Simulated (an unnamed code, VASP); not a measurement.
# GaSb: VASP beside the unnamed code

```xyz
2
Lattice="0.0159 3.0390 3.0114 3.0390 0.0159 3.0114 3.0549 3.0549 0.0000" Properties=species:S:1:pos:R:3 pbc="T T T"
Ga    0.0000    0.0000    0.0047
Sb    1.5274    1.5274    1.5010
```

Alike in both runs: task single point; functional LDA; k mesh 10 × 10 × 10; occupations gaussian, width 0.01 eV; no spin polarisation.

|  | VASP | unnamed code |
| --- | --- | --- |
| version | VASP 6.6.1 | unnamed code |
| potentials or method | VASP PAW LDA potentials, release 64 (Ga_d, Sb) | scalar-relativistic, plane waves, PAW |
| plane-wave cutoff (eV) | 500 | 420 |
| valence electrons in the cell | 18 | 28 |

|  | VASP | unnamed code | unnamed code less VASP |
| --- | --- | --- | --- |
| gap on the k mesh at the Fermi level (eV) | 0.07 | 0.03 | -0.034 |
| least direct gap on the mesh (eV) | 0.07 | 0.03 | -0.034 |
| pressure (GPa) | -0.1 | -0.3 | -0.17 |
| traceless stress, the component that is largest in VASP (GPa) | -0.42 | -0.42 | +0.006 |

LDA's correlation is that of Perdew and Zunger in VASP and of Perdew and Wang (1992) in the unnamed code. VASP's potentials hold 18 valence electrons a cell and the unnamed code's 28, so a difference there can come from the potentials and not from the codes.

Spin-orbit coupling is off throughout.

Cost of the runs:

|  | VASP | unnamed code |
| --- | --- | --- |
| wall time | not given | 2.5 s |
| run on | 1 core | 4 threads |
| processor | Intel Xeon 8259CL | Intel Xeon 6975P-C (Granite Rapids) |
| launch command | `mpirun -np 1 vasp_std > vasp.out` | `dft run input.yaml --threads 4 --pin off --max-ram 8192MiB --backend cpu --events-out ev --progress --plain --runs-dir out` |

Each time is that of a single run on a host shared with other jobs, which can slow it. A run may also have computed things that aren't shown. The unnamed code was a development build. These times show the scale of the cost.
